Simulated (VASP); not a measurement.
Here is a VASP 6.6.1 calculation.

The input INCAR:

```
SYSTEM = Si4Mo
PREC = Accurate
ENCUT = 500
EDIFF = 1E-6
ISMEAR = 0
SIGMA = 0.2
LREAL = .FALSE.
LASPH = .TRUE.
NELM = 120
ALGO = Normal
ISIF = 2
LWAVE = .FALSE.
LCHARG = .FALSE.
GGA = PE
NBANDS = 23
GGA_COMPAT = .FALSE.
```

KPOINTS

```
regular mesh
0
G
  4 4 4
  0 0 0
```

The input POSCAR:

```
Si4Mo
1.0
    0.0000000000      3.3931922793      3.3931922793
    3.3931922793      0.0000000000      3.3931922793
    3.3931922793      3.3931922793      0.0000000000
Si Mo
4 1
Direct
    0.1246993125      0.1246993125      0.1246993125
    0.1246993125      0.1246993125      0.6259020624
    0.1246993125      0.6259020624      0.1246993125
    0.6259020624      0.1246993125      0.1246993125
    0.7500000000      0.7500000000      0.7500000000
```

Potentials or basis: VASP PAW PBE potentials, release 64 (Si, Mo_sv).

Run with:

```console
$ cat potpaw_PBE.64/Si/POTCAR potpaw_PBE.64/Mo_sv/POTCAR > POTCAR
$ mpirun -np 1 vasp_std > vasp.out
```

(1) What does it give for the band gap on the k mesh?

(2) What does it give for the pressure?

## Answers

(1) 0.35 eV (least direct gap 0.39 eV).

(2) -0.4 GPa.

The PBE single point behind this (5 atoms in its input) took 24 s of wall time on one MPI rank of Intel Xeon 8481C. The host was shared, so the time is rough.
